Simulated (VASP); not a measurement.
A run of VASP 6.6.1:

INCAR

```
SYSTEM = TaC
PREC = Accurate
ENCUT = 600
EDIFF = 1E-6
ISMEAR = -1
SIGMA = 0.05
LREAL = .False.
LASPH = .True.
NELM = 120
ALGO = Normal
ISIF = 2
LWAVE = .False.
LCHARG = .False.
GGA = CA
NBANDS = 14
GGA_COMPAT = .False.
```

File KPOINTS:

```
regular mesh
0
Gamma
  10 10 10
  0 0 0
```

POSCAR

```
TaC
1.0
    0.0000000000      2.2061331186      2.2061331186
    2.2061331186      0.0000000000      2.2061331186
    2.2061331186      2.2061331186      0.0000000000
Ta C
1 1
Direct
    0.0000000000      0.0000000000      0.0000000000
    0.5000000000      0.5000000000      0.5000000000
```

Potentials or basis: VASP PAW LDA potentials, release 64 (Ta_pv, C).

Launch:

```console
$ cat potpaw_LDA.64/Ta_pv/POTCAR potpaw_LDA.64/C/POTCAR > POTCAR
$ mpirun -np 1 vasp_std > vasp.out
```

Hardware: 1 thread of Intel Xeon 8259CL, with other jobs on the host.

Task: How long does it take, and how much memory?

Result: Run time: 29 s on 1 thread of Intel Xeon 8259CL, with other jobs on the host, peak memory 0.16 GiB. Counts: scf iterations 13, k points 47.
